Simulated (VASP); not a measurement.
Wanted: the native input for a VASP 6.6.1 run.

```
Task                   : single point
Functional             : PBE
Potentials or basis    : VASP PAW PBE potentials, release 64 (In_d, As)
Cutoff                 : 520 eV
k mesh                 : 8 × 8 × 8
Occupations            : fermi-dirac, width 0.05 eV
Spin                   : no spin polarisation
Dipole correction      : no
Further INCAR settings : ALGO = Normal; EDIFF = 1e-06; NBANDS = 16
```

The structure of InAs lies in POSCAR:

```
InAs
1.0
    0.0000000000      2.8773040000      2.8773040000
    2.8773040000      0.0000000000      2.8773040000
    2.8773040000      2.8773040000      0.0000000000
In As
1 1
Direct
    0.5092550000      0.5068490000      0.4911690000
    0.0144310000      0.0004410000     -0.0032080000
```

This cell differs from its parent crystal: atoms moved at random.

The input as run:

INCAR

```
SYSTEM = InAs
ALGO = Normal
EDIFF = 1E-6
ENCUT = 520
GGA = PE
ISIF = 2
ISMEAR = -1
LASPH = .TRUE.
LCHARG = .FALSE.
LREAL = .FALSE.
LWAVE = .FALSE.
NBANDS = 16
NELM = 100
PREC = Accurate
SIGMA = 0.05
```

KPOINTS

```
k-points
0
G
  8 8 8
  0 0 0
```

Potentials or basis: VASP PAW PBE potentials, release 64 (In_d, As).

Command:

```bash
$ cat potpaw_PBE.64/In_d/POTCAR potpaw_PBE.64/As/POTCAR > POTCAR
$ mpirun -np 1 vasp_std > vasp.out
```

It gave:

```json
{
 "Pressure": "0.0 GPa",
 "Largest force": "0.067 eV/Å",
 "Band gap on the k mesh": "zero (band 9 reaches 6.26 eV, above the bottom of band 10 at 3.69 eV)"
}
```

Caveat: the cell differs from its parent crystal (atoms moved at random); spin-orbit coupling is left out, which moves the levels of the heavy elements.

Run time: 4.8 min on 1 thread of Intel(R) Xeon(R) Platinum 8259CL CPU @ 2.50GHz (Skylake/Cascade Lake), on a shared host, peak memory 0.33 GiB.
